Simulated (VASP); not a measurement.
Wanted: the native input for a VASP 6.6.1 run.

| Property | Result |
| --- | --- |
| Task | single point |
| Functional | r2SCAN |
| Potentials or basis | VASP PAW PBE potentials, release 64 (Fe, O) |
| Cutoff | 660 eV |
| k mesh | 16 × 16 × 16 |
| Occupations | methfessel-paxton, width 0.1 eV |
| Spin | collinear spin, ferromagnetic start |
| Starting moments | [3.87, 0.33] μB |
| Dipole correction | no |
| Further INCAR settings | ALGO = Normal; EDIFF = 1e-06; NBANDS = 18 |

Crystal: FeO.

```
CELL_PARAMETERS angstrom
0.00000 2.17398 2.17398
2.17398 0.00000 2.17398
2.17398 2.17398 0.00000
ATOMIC_POSITIONS crystal
Fe 0.00000 0.00000 0.00000
O 0.50000 0.50000 0.50000
```

One way to write it, as run:

POSCAR

```
FeO
1.0
    0.0000000000      2.1739750543      2.1739750543
    2.1739750543      0.0000000000      2.1739750543
    2.1739750543      2.1739750543      0.0000000000
Fe O
1 1
Direct
    0.0000000000      0.0000000000      0.0000000000
    0.5000000000      0.5000000000      0.5000000000
```

INCAR.step1

```
PREC = Accurate ; ENCUT = 660
ISMEAR = 1 ; SIGMA = 0.1
LREAL = False ; LASPH = True
NELM = 200 ; ISPIN = 2
MAGMOM = 3.87 0.33 ; LMAXMIX = 4
NBANDS = 18 ; GGA = PE
ALGO = Normal ; EDIFF = 1E-5
LWAVE = True ; LCHARG = False
GGA_COMPAT = False
```

INCAR.step2

```
PREC = Accurate ; ENCUT = 660
EDIFF = 1E-6 ; ISMEAR = 1
SIGMA = 0.1 ; LREAL = False
LASPH = True ; NELM = 200
ALGO = Normal ; ISIF = 2
LWAVE = False ; LCHARG = False
ISPIN = 2 ; MAGMOM = 3.87 0.33
LORBIT = 11 ; LMAXMIX = 4
METAGGA = R2SCAN ; LMIXTAU = True
NBANDS = 18 ; ISTART = 1
GGA_COMPAT = False
```

KPOINTS

```
regular mesh
0
Gamma
  16 16 16
```

Potentials or basis: VASP PAW PBE potentials, release 64 (Fe, O).

The run is started by

```sh
$ cat potpaw_PBE.64/Fe/POTCAR potpaw_PBE.64/O/POTCAR > POTCAR
$ cp INCAR.step1 INCAR
$ mpirun -np 1 vasp_std > vasp.out
$ cp INCAR.step2 INCAR
$ mpirun -np 1 vasp_std > vasp.out
```

It gave:

```json
{
  "Pressure": "-10.9 GPa",
  "Band gap on the k mesh": "zero (filled and empty bands overlap)",
  "Net moment": "4.00 μB per cell",
  "Site moments": "Fe +3.69; O +0.27 μB",
  "Valence electrons inside the program's atomic spheres": "Fe 6.66; O 5.02"
}
```

Caveat: the cell stands under tension; the PAW data sets were made with another functional, which shifts forces and pressure a little; a cell with one magnetic atom can't hold antiferromagnetic order, which such compounds often take; semilocal functionals often make such compounds metallic where correlation or magnetic order opens a gap, which also shifts bond lengths.

It took 14 min on 1 thread of Oxide Virtual Turin-like Processor, on a shared host, peak memory 0.24 GiB.
